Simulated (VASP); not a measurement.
# Mg (P6_3/mmc) in VASP: further runs, part 2 of 2

VASP 6.6.1.

## 3. Single point, PBEsol

This run uses another cell than the first one, of 20.60 Å³/atom.

INCAR

```
PREC = Accurate
ENCUT = 600
EDIFF = 1E-6
ISMEAR = -1
SIGMA = 0.1
LREAL = False
LASPH = True
NELM = 120
ALGO = Normal
ISIF = 2
LWAVE = False
LCHARG = False
GGA = PS
NBANDS = 9
GGA_COMPAT = False
```

KPOINTS

```
Automatic mesh
0
Gamma
  13 13 7
```

POSCAR

```
Mg
1.0
    3.0870310042      0.0000000000      0.0000000000
   -1.5435155021      2.6734472719      0.0000000000
    0.0000000000      0.0000000000      4.9910822804
Mg
2
Direct
    0.3333333333      0.6666666667      0.2500000000
    0.6666666667      0.3333333333      0.7500000000
```

Potentials or basis: VASP PAW PBE potentials, release 64 (Mg).

Started as:

```console
> cat potpaw_PBE.64/Mg/POTCAR > POTCAR
> mpirun -np 1 vasp_std > vasp.out
```

OUTCAR:

```text
PREC = Accurate
   ENCUT = 600
   EDIFF = 1E-6
   ISMEAR = -1
   LREAL = False
   LASPH = True
   NELM = 120
   ISIF = 2
   GGA = PS

 ion  position               nearest neighbor table
   1  0.333  0.667  0.250-   2 3.07   2 3.07   2 3.07   2 3.07   2 3.07   2 3.07
   2  0.667  0.333  0.750-   1 3.07   1 3.07   1 3.07   1 3.07   1 3.07   1 3.07

  LATTYP: Found a hexagonal cell.
 ALAT       =     3.0870310042
 C/A-ratio  =     1.6167904610

  Lattice vectors:

 A1 = (   3.0870310042,   0.0000000000,   0.0000000000)
 A2 = (  -1.5435155021,   2.6734472719,   0.0000000000)
 A3 = (   0.0000000000,   0.0000000000,   4.9910822804)

Analysis of symmetry for initial positions (statically):
=====================================================================
 Subroutine PRICEL returns:
 Original cell was already a primitive cell.

 Routine SETGRP: Setting up the symmetry group for a
 hexagonal supercell.

 Subroutine GETGRP returns: Found 24 space group operations
 (whereof 12 operations were pure point group operations)
 out of a pool of 24 trial point group operations.

The static configuration has the point symmetry D_3d.
 The point group associated with its full space group is D_6h.

Analysis of symmetry for dynamics (positions and initial velocities):
=====================================================================
 Subroutine PRICEL returns:
 Original cell was already a primitive cell.

 Routine SETGRP: Setting up the symmetry group for a
 hexagonal supercell.

 Subroutine GETGRP returns: Found 24 space group operations
 (whereof 12 operations were pure point group operations)
 out of a pool of 24 trial point group operations.

The dynamic configuration has the point symmetry D_3d.
 The point group associated with its full space group is D_6h.

 Subroutine INISYM returns: Found 24 space group operations
 (whereof 12 operations are pure point group operations),
 and found     1 'primitive' translations

[... 115 lines left out ...]
  volume/ion in A,a.u.               =      20.60       138.99
  Fermi-wavevector in a.u.,A,eV,Ry     =   0.752476  1.421973  7.703883  0.566219
  Thomas-Fermi vector in A             =   1.849695
   LORBIT       =      0    0 simple, 1 ext, 2 COOP (PROOUT), +10 PAW based schemes
   GGA     = PS    functional components
   LHFCALC =     F    Hartree Fock is set to
   AEXX    =    0.0000 exact exchange contribution
   IVDW    =     0    specifies the selected vdW correction
   LEPSILON=     F    determine dielectric tensor
   LRPA    =     F    only Hartree local field effects (RPA)
 non-spin polarized calculation
  energy-cutoff  :      600.00
  volume of cell :       41.19
 maximum number of plane-waves:      1388
 NGX is ok and might be reduce to    28

 number of electron       4.0000000 magnetization

 Free energy of the ion-electron system (eV)
  ---------------------------------------------------
  ext. energy  EPLUGINS =         0.00000000
  ---------------------------------------------------
  free energy    TOTEN  =        -3.41163894 eV

  energy without entropy =       -3.38165770  energy(sigma->0) =       -3.39664832

 E-fermi :   3.2071     XC(G=0):  -8.8811

 val. band max:        3.1607727560   @ k =   0.3077   0.1538   0.1429
 cond. band min:       3.2364272823   @ k =   0.3077   0.2308   0.0000
 fundamental gap:      0.0756545263
 Fermi energy:         3.2071334417

 k-point     1 :       0.0000    0.0000    0.0000
  band No.  band energies     occupation
      1      -4.2300      2.00000
      2       1.3383      2.00000
      3       1.9861      1.99999
      4      14.6992      0.00000
      5      14.6992      0.00000
      6      15.0350      0.00000
      7      15.0350      0.00000
      8      15.6635      0.00000
      9      17.6007      0.00000
[... 265 lines left out ...]
 k-point    24 :       0.1538    0.0000    0.1429
  band No.  band energies     occupation
      1      -3.6084      2.00000
      2       0.5731      2.00000
      3       3.8813      0.00236
      4      10.2148      0.00000
      5      12.7385      0.00000
      6      13.0718      0.00000
      7      14.2743      0.00000
      8      15.8999      0.00000
      9      16.1837      0.00000

 [... further k-points ...]
[... 5 lines left out ...]
  --------------------------------------------------------------------------------------
  -------------------------------------------------------------------------------------
  Total        1.0391682      1.0391682      1.0284994      0.0000000      0.0000000      0.0000000
  in kB       40.4193280     40.4193280     40.0043540      0.0000000      0.0000000      0.0000000
  external PRESSURE =      40.2810033 kB  Pullay stress =       0.0000000 kB

 VOLUME and BASIS-vectors are now :
 -----------------------------------------------------------------------------
  energy-cutoff  :      600.00
  volume of cell :       41.19
      direct lattice vectors                 reciprocal lattice vectors
     3.087031004  0.000000000  0.000000000     0.323935846  0.187024448  0.000000000
    -1.543515502  2.673447272  0.000000000     0.000000000  0.374048896  0.000000000
     0.000000000  0.000000000  4.991082280     0.000000000  0.000000000  0.200357346

 POSITION                                       TOTAL-FORCE (eV/Angst)
 -----------------------------------------------------------------------------------
     -0.00000      1.78230      1.24777         0.000000      0.000000      0.000000
      1.54352      0.89115      3.74331        -0.000000     -0.000000      0.000000
 -----------------------------------------------------------------------------------
    total drift:                                0.000000     -0.000000      0.000000

  FREE ENERGIE OF THE ION-ELECTRON SYSTEM (eV)
  ---------------------------------------------------
  free  energy   TOTEN  =        -3.4116389361 eV

  energy  without entropy=       -3.3816576970  energy(sigma->0) =       -3.39664832
```

stdout:

```text
POSCAR found type information on POSCAR Mg
 POSCAR found :  1 types and       2 ions
 scaLAPACK will be used
 -----------------------------------------------------------------------------
|                                                                             |
|                                                                             |
|     You enforced a specific xc type in the INCAR file but a different       |
|     I HOPE YOU KNOW WHAT YOU ARE DOING!                                     |
|                                                                             |
 -----------------------------------------------------------------------------

 LDA part: xc-table for (Slater+PW92), standard interpolation
 POSCAR, INCAR and KPOINTS ok, starting setup
 FFT: planning ... GRIDC
 FFT: planning ... GRID_SOFT
 FFT: planning ... GRID
 WAVECAR not read
 entering main loop
```

It took 18 s on 1 thread of Intel Xeon (Emerald Rapids), shared host; peak memory 0.19 GiB.

What came out:

```yaml
Free_energy: -3.4116 eV
Pressure: 4.0 GPa
Band_gap_on_the_k_mesh: zero (bands 2 and 3 overlap by 2.36 eV)
```

Levels at points of the mesh, in eV from the Fermi level:
```csv
k point,band 1,band 2,band 3,band 4,band 5,band 6
"(0.00, 0.00, 0.00)",-7.44,-1.87,-1.22,11.49,11.49,11.83
```

Caveat: the cell stands under pressure; the PAW data sets were made with another functional, which shifts forces and pressure a little.

The gap in the log of VASP goes by the Fermi energy; the results here count the filled bands.